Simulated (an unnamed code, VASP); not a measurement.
**Cr: VASP beside the unnamed code**

```
Cr
1.0
     4.02837    0.00000    0.00000
    -2.01419    3.48867    0.00000
     0.00000    0.00000   20.93370
Cr
7
Direct
  0.00000 0.00000 0.38216
  0.33333 0.66667 0.42144
  0.66667 0.33333 0.46072
  0.00000 0.00000 0.50000
  0.33333 0.66667 0.53928
  0.66667 0.33333 0.57856
  0.00000 0.00000 0.61784
```

Alike in both runs: task single point; functional PBE; k mesh 10 × 10 × 1; occupations fermi-dirac, width 0.08 eV; collinear spin.

|  | VASP | unnamed code |
| --- | --- | --- |
| version | VASP 6.6.1 | unnamed code |
| potentials or method | VASP PAW PBE potentials, release 64 (Cr_pv) | PAW with the unnamed code's default frozen-core files, scalar-relativistic |
| plane-wave cutoff (eV) | 520 | 420 |
| valence electrons in the cell | 84 | 98 |

VASP gave:

| Item | Value |
| --- | --- |
| rms of the force components (eV/Å) | 0.253 |
| net moment per atom (μB) | 0.31 |
| size of the moment on the site where the two differ most (μB) | 2.47 |

What did the unnamed code give for the same quantities?

rms of the force components (eV/Å): 0.260; net moment per atom (μB): 0.31; size of the moment on the site where the two differ most (μB): 2.29.

Site moments also hang on the region over which each program counts them. Atom by atom the forces differ by 0.014 eV/Å (rms over components). With one functional, cell and mesh, what is left measures potentials, basis and numerics. VASP's potentials hold 84 valence electrons a cell and the unnamed code's 98, so a difference there can come from the potentials and not from the codes. The unnamed code's warnings: seeded moment not kept.

Run times:

|  | VASP | unnamed code |
| --- | --- | --- |
| wall time | not given | 35 s |
| run on | 1 core | 4 threads |
| processor | Intel Xeon Platinum 8488C (Sapphire Rapids) | Arm Neoverse V1 |
| launch command | `mpirun -np 1 vasp_std > vasp.out` | `dft run input.yaml --threads 4 --pin off --max-ram 12288MiB --backend cpu --events-out ev --progress --plain --runs-dir out` |

Each run was timed once on a shared host, so it is rough. A time includes anything else that the run computed. The unnamed code was a development build.
